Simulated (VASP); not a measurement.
SiW3, 4 atoms in the cell. It takes space group I4mm (No. 107, tetragonal). Conventional cell: a = 5.154 Å, b = 5.154 Å, c = 5.154 Å, α = 90.00°, β = 90.00°, γ = 90.00°. Within 3.3 Å of Si (site symmetry 4mm) lie 6 W at 2.50 to 2.65 Å. W (site symmetry 4mm) has 2 Si at 2.50 to 2.65 Å and 4 W at 2.58 Å within 3.3 Å. W (site symmetry 2mm) has 4 W at 2.58 Å and 2 Si at 2.58 Å within 3.4 Å.  This cell differs from its parent crystal: all Si atoms moved +0.075 Å, as atom 1 towards its neighbour atom 2 (W) at 2.577 Å.

```yaml
Program: VASP 6.6.1
Task: single point
Functional: PBEsol
Potentials_or_basis: VASP PAW PBE potentials, release 64 (Si, W_sv)
Cutoff: 520 eV
k_mesh: 14 × 14 × 14
Occupations: gaussian, width 0.15 eV
Spin: no spin polarisation
Dipole_correction: no
Further_INCAR_settings: ALGO = Fast; EDIFF = 1e-06; NBANDS = 31
```

Potentials or basis: VASP PAW PBE potentials, release 64 (Si, W_sv).

Command:

```sh
$ cat potpaw_PBE.64/Si/POTCAR potpaw_PBE.64/W_sv/POTCAR > POTCAR
$ mpirun -np 1 vasp_std > vasp.out
```

Hardware: 1 thread of Intel Xeon 8259CL (shared host).

Problem. Estimate the wall time of this run.

Solution. Run time: 26 min on 1 thread of Intel Xeon 8259CL, with other jobs on the host, peak memory 0.49 GiB. Counts: scf iterations 16, k points 244.
